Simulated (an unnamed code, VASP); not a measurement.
## Li in VASP and in the unnamed code

The input POSCAR:

```
Li
1.0
    3.0147964037      0.0226109730      0.0226109730
   -1.4878165248      2.5995847864      0.0082761905
    0.0383124165      0.0383124165      5.1083222000
Li
2
Direct
    0.3333333333      0.6666666667      0.2500000000
    0.6666666667      0.3333333333      0.7500000000
```

File INCAR.step1:

```
SYSTEM = Li
ALGO = Normal
EDIFF = 1E-4
ENCUT = 520
GGA = PE
ISMEAR = -1
LASPH = .True.
LCHARG = .False.
LREAL = .False.
LWAVE = .True.
NBANDS = 10
NELM = 80
PREC = Accurate
SIGMA = 0.05
```

Contents of INCAR.step2:

```
SYSTEM = Li
ALGO = Normal
EDIFF = 1E-8
ENCUT = 520
ISIF = 2
ISMEAR = -1
ISTART = 1
LASPH = .True.
LCHARG = .False.
LEFG = .True.
LMIXTAU = .True.
LREAL = .False.
LWAVE = .False.
METAGGA = R2SCAN
NBANDS = 10
NELM = 80
PREC = Accurate
SIGMA = 0.05
```

Contents of KPOINTS:

```
k-points
0
Gamma
  14 14 7
  0 0 0
```

Input for the unnamed code:

```yaml
crystal:
  lattice:
    - [3.0147964037, 0.022610973, 0.022610973]
    - [-1.4878165248, 2.5995847864, 0.0082761905]
    - [0.0383124165, 0.0383124165, 5.1083222]
  atoms:
    - { symbol: Li, position: [0.3333333333, 0.6666666667, 0.25] }
    - { symbol: Li, position: [0.6666666667, 0.3333333333, 0.75] }
kpoints:
  mp_grid: { grid: [14, 14, 7] }
scf:
  occupations: { method: fermi_dirac, width: 0.05 }
hamiltonian:
  xc: r2scan
  pseudopotentials: { kind: all_electron, datasets: crystal }
output:
  forces: true
  stress: true
  eigenvalues: true
  efg: { contact_densities: true }
```

Change from the starting cell: equal xy, yz and zx shear strains of +1.5 %, crystal datasets.

Alike in both runs: task electric field gradients; functional r2SCAN; k mesh 14 × 14 × 7; occupations fermi-dirac, width 0.05 eV; no spin polarisation.

```csv
,VASP,unnamed code
version,VASP 6.6.1,unnamed code
potentials or method,"VASP PAW PBE potentials, release 64 (Li_sv), cutoff 520 eV","all-electron PAW with datasets made for the crystal, scalar-relativistic"
```

```csv
,VASP,unnamed code,unnamed code less VASP
size of Vzz on the site where it differs most (V/Å²),0.1,0.1,-0.02
```

VASP's potentials were made for PBE, not for r2SCAN. The unnamed code ran all-electron here, and VASP with PAW potentials.

Noted on VASP's run: the cutoff is under 1.25 times that of the potentials, so the pressure is a little rough.

Time and hardware:

- unnamed code: 6.1 s of wall time on 1 thread (processor not recorded), started by `dft run input.yaml --threads 1 --pin off --max-ram 2048MiB --backend cpu --events-out ev --progress --plain --runs-dir out`.

Each time is that of a single run on a shared host, so it is rough. A time includes anything else that the run computed. The unnamed code was a development build. These times show the scale of the cost.
